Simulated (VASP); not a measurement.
# V (Fm-3m) in VASP: single point with PBE

Aim: the single point of V with PBE.

Program: VASP 6.6.1. These are calculated values, not measurements. Logs are shortened: lines on timing, memory, paths and dates and some standing lists are left out, and cuts for length are marked.

## (1) The cell of the first run

The structure is cubic, space group Fm-3m (No. 225). The conventional cell has a = 3.852 Å, b = 3.852 Å, c = 3.852 Å, α = 90.00°, β = 90.00°, γ = 90.00°. V (site symmetry m-3m) has 12 V at 2.72 Å within 3.6 Å.

This isn't the form of V at room conditions, which is bcc.

## (2) Single point, PBE, collinear spin, ferromagnetic start (14.29 Å³/atom)

Input file INCAR:

```
SYSTEM = V
  PREC = Accurate
  ENCUT = 520
  EDIFF = 1E-6
  ISMEAR = -1
  SIGMA = 0.05
  LREAL = .FALSE.
  LASPH = .TRUE.
  NELM = 150
  ALGO = Normal
  ISIF = 2
  LWAVE = .FALSE.
  LCHARG = .FALSE.
  ISPIN = 2
  MAGMOM = 1.5
  LORBIT = 11
  LMAXMIX = 4
  GGA = PE
  NBANDS = 16
```

Input file KPOINTS:

```
Automatic mesh
0
G
  16 16 16
  0 0 0
```

Input file POSCAR:

```
V
1.0
    0.0000000000      1.9260710962      1.9260710962
    1.9260710962      0.0000000000      1.9260710962
    1.9260710962      1.9260710962      0.0000000000
V
1
Direct
    0.0000000000      0.0000000000      0.0000000000
```

Potentials or basis: VASP PAW PBE potentials, release 64 (V_sv).

The run is started by

```bash
$ cat potpaw_PBE.64/V_sv/POTCAR > POTCAR
$ mpirun -np 1 vasp_std > vasp.out
```

OUTCAR:

```text
SYSTEM = V
   PREC = Accurate
   ENCUT = 520
   EDIFF = 1E-6
   ISMEAR = -1
   LREAL = .FALSE.
   LASPH = .TRUE.
   NELM = 150
   ISIF = 2
   ISPIN = 2
   LORBIT = 11
   GGA = PE

 ion  position               nearest neighbor table
   1  0.000  0.000  0.000-

  LATTYP: Found a face centered cubic cell.
 ALAT       =     3.8521421924

  Lattice vectors:

 A1 = (   0.0000000000,   1.9260710962,   1.9260710962)
 A2 = (   1.9260710962,   0.0000000000,   1.9260710962)
 A3 = (   1.9260710962,   1.9260710962,   0.0000000000)

Analysis of symmetry for initial positions (statically):
=====================================================================
 Subroutine PRICEL returns:
 Original cell was already a primitive cell.

 Routine SETGRP: Setting up the symmetry group for a
 face centered cubic supercell.

 Subroutine GETGRP returns: Found 48 space group operations
 (whereof 48 operations were pure point group operations)
 out of a pool of 48 trial point group operations.

The static configuration has the point symmetry O_h .

Analysis of symmetry for dynamics (positions and initial velocities):
=====================================================================
 Subroutine PRICEL returns:
 Original cell was already a primitive cell.

 Routine SETGRP: Setting up the symmetry group for a
 face centered cubic supercell.

 Subroutine GETGRP returns: Found 48 space group operations
 (whereof 48 operations were pure point group operations)
 out of a pool of 48 trial point group operations.

The dynamic configuration has the point symmetry O_h .

Analysis of structural, dynamic, and magnetic symmetry:
=====================================================================
 Subroutine PRICEL returns:
 Original cell was already a primitive cell.

 Routine SETGRP: Setting up the symmetry group for a
 face centered cubic supercell.

 Subroutine GETGRP returns: Found 48 space group operations
 (whereof 48 operations were pure point group operations)
 out of a pool of 48 trial point group operations.

The overall configuration has the point symmetry O_h .

 Subroutine INISYM returns: Found 48 space group operations
 (whereof 48 operations are pure point group operations),
 and found     1 'primitive' translations

----------------------------------------------------------------------------------------

                                     Primitive cell

  volume of cell :      14.2905

  direct lattice vectors                    reciprocal lattice vectors
     0.000000000  1.926071096  1.926071096    -0.259595817  0.259595817  0.259595817
     1.926071096  0.000000000  1.926071096     0.259595817 -0.259595817  0.259595817
[... 102 lines left out ...]
     AMIX     =   0.40;   BMIX     =  1.00
     AMIX_MAG =   1.60;   BMIX_MAG =  1.00
  volume/ion in A,a.u.               =      14.29        96.44
  Fermi-wavevector in a.u.,A,eV,Ry     =   1.586257  2.997592 34.235146  2.516212
  Thomas-Fermi vector in A             =   2.685596
   LORBIT       =     11    0 simple, 1 ext, 2 COOP (PROOUT), +10 PAW based schemes
   GGA     = PE    functional components
   LHFCALC =     F    Hartree Fock is set to
   AEXX    =    0.0000 exact exchange contribution
   IVDW    =     0    specifies the selected vdW correction
   LEPSILON=     F    determine dielectric tensor
   LRPA    =     F    only Hartree local field effects (RPA)
 spin polarized calculation
  energy-cutoff  :      520.00
  volume of cell :       14.29
 maximum number of plane-waves:       396
   NGX = 11   NGY = 11   NGZ = 11

 number of electron      12.9999995 magnetization      -0.0038549

 number of electron      12.9999995 magnetization       0.0010088

 Free energy of the ion-electron system (eV)
  ---------------------------------------------------
  ext. energy  EPLUGINS =         0.00000000
  ---------------------------------------------------
  free energy    TOTEN  =        -8.75136848 eV

  energy without entropy =       -8.73665079  energy(sigma->0) =       -8.74400964

 E-fermi :   9.2849     XC(G=0): -12.5904

 val. band max:        9.2659175066   @ k =   0.4375   0.1250   0.0625
 cond. band min:       9.2861295289   @ k =   0.3750   0.2500   0.1250
 fundamental gap:      0.0202120223
 Fermi energy:         9.2849440277

 spin component 1

 k-point     1 :       0.0000    0.0000    0.0000
  band No.  band energies     occupation
      1     -54.8184      1.00000
      2     -28.2125      1.00000
      3     -28.2125      1.00000
      4     -28.2125      1.00000
      5       2.5389      1.00000
      6       9.4526      0.03379
[... 435 lines left out ...]
      5       2.9120      1.00000
      6       9.2496      0.66989
[... 8 lines left out ...]
     15      35.6612      0.00000
     16      36.8478      0.00000

 [... further k-points ...]

 spin component 2

 k-point     1 :       0.0000    0.0000    0.0000
  band No.  band energies     occupation
      1     -54.8174      1.00000
      2     -28.2116      1.00000
      3     -28.2116      1.00000
      4     -28.2116      1.00000
      5       2.5394      1.00000
      6       9.4534      0.03326
[... 435 lines left out ...]
      5       2.9125      1.00000
      6       9.2504      0.66630
[... 8 lines left out ...]
     15      35.6618      0.00000
     16      36.8484      0.00000

 [... further k-points ...]

------------------------ aborting loop because EDIFF is reached ----------------------------------------

  FORCE on cell =-STRESS in cart. coord.  units (eV):
  Direction    XX          YY          ZZ          XY          YZ          ZX
  --------------------------------------------------------------------------------------
  -------------------------------------------------------------------------------------
  Total       -0.3925076     -0.3925076     -0.3925076      0.0000000      0.0000000     -0.0000000
  in kB      -44.0059771    -44.0059771    -44.0059771      0.0000000      0.0000000     -0.0000000
  external PRESSURE =     -44.0059771 kB  Pullay stress =       0.0000000 kB

 VOLUME and BASIS-vectors are now :
 -----------------------------------------------------------------------------
  energy-cutoff  :      520.00
  volume of cell :       14.29
      direct lattice vectors                 reciprocal lattice vectors
     0.000000000  1.926071096  1.926071096    -0.259595817  0.259595817  0.259595817
     1.926071096  0.000000000  1.926071096     0.259595817 -0.259595817  0.259595817
     1.926071096  1.926071096  0.000000000     0.259595817  0.259595817 -0.259595817

 POSITION                                       TOTAL-FORCE (eV/Angst)
 -----------------------------------------------------------------------------------
      0.00000      0.00000      0.00000         0.000000      0.000000      0.000000
 -----------------------------------------------------------------------------------
    total drift:                                0.000000      0.000000      0.000000

  FREE ENERGIE OF THE ION-ELECTRON SYSTEM (eV)
  ---------------------------------------------------
  free  energy   TOTEN  =        -8.7513684850 eV

  energy  without entropy=       -8.7366507929  energy(sigma->0) =       -8.74400964

 total charge

# of ion       s       p       d       tot
------------------------------------------
    1        2.333   6.216   2.996  11.545

 magnetization (x)

# of ion       s       p       d       tot
------------------------------------------
    1        0.000   0.000   0.001   0.001
```

stdout:

```text
POSCAR found type information on POSCAR V
 POSCAR found :  1 types and       1 ions
 scaLAPACK will be used
 LDA part: xc-table for (Slater+PW92), standard interpolation
 POSCAR, INCAR and KPOINTS ok, starting setup
 FFT: planning ... GRIDC
 FFT: planning ... GRID_SOFT
 FFT: planning ... GRID
 WAVECAR not read
 entering main loop
```

It took 22 s on 1 thread of Intel Xeon 6975P-C (Granite Rapids), shared host; peak memory 0.16 GiB.

What came out:

- Free energy: -8.7514 eV
- Pressure: -4.4 GPa
- Net moment: 0.00 μB per cell
- Valence electrons inside the program's atomic spheres: V 11.54

Caveat: the cell stands under tension; the moments typed at the start vanished in this run.
